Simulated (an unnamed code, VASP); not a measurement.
**CuO: VASP beside the unnamed code**

```xyz
4
Lattice="2.3446 -1.7134 0.0000 2.3446 1.7134 0.0000 -0.8605 0.0000 5.0594" Properties=species:S:1:pos:R:3 pbc="T T T"
Cu    1.1723    0.8457    0.0000
Cu    0.7420   -0.8457    2.5297
O     2.0724   -0.2841    1.2836
O     1.6421    0.2841    3.8133
```

Alike in both runs: functional PBE; k mesh 10 × 10 × 5; occupations fermi-dirac, width 0.05 eV; no spin polarisation; Hubbard terms Cu d U = 5.3 eV.

|  | VASP | unnamed code |
| --- | --- | --- |
| version | VASP 6.6.1 | unnamed code |
| potentials or method | VASP PAW PBE potentials, release 64 (Cu, O) | unnamed-code PAW |
| plane-wave cutoff (eV) | 520 | 420 |
| valence electrons in the cell | 34 | 50 |
| task | single point | band structure |

VASP gave:

| Quantity | Value |
| --- | --- |
| gap on the k mesh at the Fermi level (eV) | none |
| pressure (GPa) | 2.4 |
| traceless stress, the component that is largest in VASP (GPa) | -1.07 |
| rms of the force components (eV/Å) | 0.395 |

Estimate the unnamed code's values.

gap on the k mesh at the Fermi level (eV): none; pressure (GPa): 8.3; traceless stress, the component that is largest in VASP (GPa): -2.21; rms of the force components (eV/Å): 0.463.

The programs project onto different local orbitals, so the same U acts differently, and such runs can settle in different states. Atom by atom the forces differ by 0.075 eV/Å (rms over components). A gap of «none» marks a metal or a gap that the smearing closes. VASP's potentials hold 34 valence electrons a cell and the unnamed code's 50, so a difference there can come from the potentials and not from the codes.

Run times:

- unnamed code: 15 s of wall time on 2 threads of an Arm Neoverse V2, started by `dft run input.yaml --threads 2 --pin off --max-ram 5632MiB --backend cpu --events-out ev --progress --plain --runs-dir out`.

Each time is that of a single run on a shared host, so it is rough. A run may also have computed things that aren't shown. The unnamed code was a development build.
